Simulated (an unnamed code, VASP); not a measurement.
## One calculation of Cu, two programs

```
Cu
1.0
     2.48833    0.00000    0.00000
    -1.24416    2.15496    0.00000
     0.00000    0.00000    4.06371
Cu
2
Direct
  0.36535 0.73071 0.23400
  0.63465 0.26929 0.76600
```

Change from the starting cell: mode 5 frozen in at +0.138 Å and mode 6 at -0.065 Å (largest displacements).

Alike in both runs: task single point; functional LDA; k mesh 21 × 21 × 12; occupations gaussian, width 0.15 eV; no spin polarisation.

|  | VASP | unnamed code |
| --- | --- | --- |
| version | VASP 6.6.1 | unnamed code |
| potentials or method | VASP PAW LDA potentials, release 64 (Cu) | scalar-relativistic, plane waves, PAW |
| plane-wave cutoff (eV) | 520 | 520 |
| valence electrons in the cell | 22 | 38 |

|  | VASP | unnamed code | unnamed code less VASP |
| --- | --- | --- | --- |
| gap on the k mesh at the Fermi level (eV) | none | none | - |
| pressure (GPa) | 5.1 | 3.9 | -1.19 |
| traceless stress, the component that is largest in VASP (GPa) | -6.79 | -6.76 | +0.024 |
| rms of the force components (eV/Å) | 0.887 | 0.880 | -0.0071 |

The unnamed code warns that its potentials were made for another functional, while VASP's fit it. LDA's correlation is that of Perdew and Zunger in VASP and of Perdew and Wang (1992) in the unnamed code. Atom by atom the forces differ by 0.008 eV/Å (rms over components). A gap of «none» marks a metal or a gap that the smearing closes. VASP's potentials hold 22 valence electrons a cell and the unnamed code's 38, so a difference there can come from the potentials and not from the codes.

How long it took:

|  | VASP | unnamed code |
| --- | --- | --- |
| wall time | not given | 110 s |
| run on | 1 core | 1 thread |
| processor | Intel Xeon 8259CL | Intel Xeon Platinum 8259CL (Skylake/Cascade Lake) |
| launch command | `mpirun -np 1 vasp_std > vasp.out` | `dft run input.yaml --threads 1 --pin off --max-ram 2048MiB --backend cpu --events-out ev --progress --plain --runs-dir out` |

Each time is that of a single run on a shared host, so it is rough. A run may also have computed things that aren't shown. The unnamed code was a development build.
